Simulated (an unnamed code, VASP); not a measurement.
**InB in VASP and in the unnamed code**

Contents of POSCAR:

```
InB
1.0
    0.0000000000      2.5736410000      2.5736410000
    2.5736410000      0.0000000000      2.5736410000
    2.5736410000      2.5736410000      0.0000000000
B In
1 1
Direct
    0.5000000000      0.5000000000      0.5000000000
    0.0000000000      0.0000000000      0.0000000000
```

The input INCAR.step1:

```
SYSTEM = InB
PREC = Accurate
ENCUT = 550
ISMEAR = -5
SIGMA = 0.1
LREAL = .False.
LASPH = .True.
NELM = 120
NBANDS = 15
GGA = PE
ALGO = Normal
EDIFF = 1E-5
LWAVE = .True.
LCHARG = .False.
GGA_COMPAT = .False.
```

File INCAR.step2:

```
SYSTEM = InB
PREC = Accurate
ENCUT = 550
EDIFF = 1E-6
ISMEAR = -5
SIGMA = 0.1
LREAL = .False.
LASPH = .True.
NELM = 120
ALGO = Normal
ISIF = 2
LWAVE = .False.
LCHARG = .False.
METAGGA = R2SCAN
LMIXTAU = .True.
NBANDS = 15
ISTART = 1
GGA_COMPAT = .False.
```

Contents of KPOINTS:

```
regular mesh
0
Gamma
  6 6 6
  0 0 0
```

Input for the unnamed code:

```yaml
crystal:
  lattice:
    - [0.0, 2.573641, 2.573641]
    - [2.573641, 0.0, 2.573641]
    - [2.573641, 2.573641, 0.0]
  atoms:
    - { symbol: B, position: [0.5, 0.5, 0.5] }
    - { symbol: In, position: [0.0, 0.0, 0.0] }
  symmetry: { tolerance: 0.0003 }
kpoints:
  mp_grid: { grid: [6, 6, 6], shift: [0, 0, 0] }
magnetization:
  spin_polarized: false
scf:
  occupations: { method: tetrahedron }
hamiltonian:
  pseudopotentials: { kind: paw }
  xc: r2scan
basis:
  ecutwfc: 500
output:
  forces: true
  stress: true
  eigenvalues: true
```

Alike in both runs: task single point; functional r2SCAN; k mesh 6 × 6 × 6; occupations tetrahedron; no spin polarisation.

```csv
,VASP,unnamed code
version,VASP 6.6.1,unnamed code
potentials or method,"VASP PAW PBE potentials, release 64 (B, In_d)",PAW plane waves
plane-wave cutoff (eV),550,500
valence electrons in the cell,16,16
```

The unnamed code gave:

| Property | Result |
| --- | --- |
| gap on the k mesh at the Fermi level (eV) | none |
| pressure (GPa) | -6.9 |

Problem. Estimate VASP's values.

Solution. gap on the k mesh at the Fermi level (eV): none; pressure (GPa): -6.8.

VASP's potentials were made for PBE, not for r2SCAN. A gap of «none» marks a metal or a gap that the smearing closes. The functional is the same, so the differences come from potentials, cutoffs and numerics. The unnamed code's warnings: band table not solved further, tetrahedron derivatives may miss energy slope.

Time and hardware:

- unnamed code: 1.5 s of wall time on 1 thread of an Intel Xeon Platinum 8375C (Ice Lake), started by `dft run input.yaml --threads 1 --pin off --max-ram 2560MiB --backend cpu --events-out ev --progress --plain --runs-dir out`.

Each time is that of a single run on a shared host, so it is rough. A time includes anything else that the run computed. The unnamed code was a development build. These times show the scale of the cost.
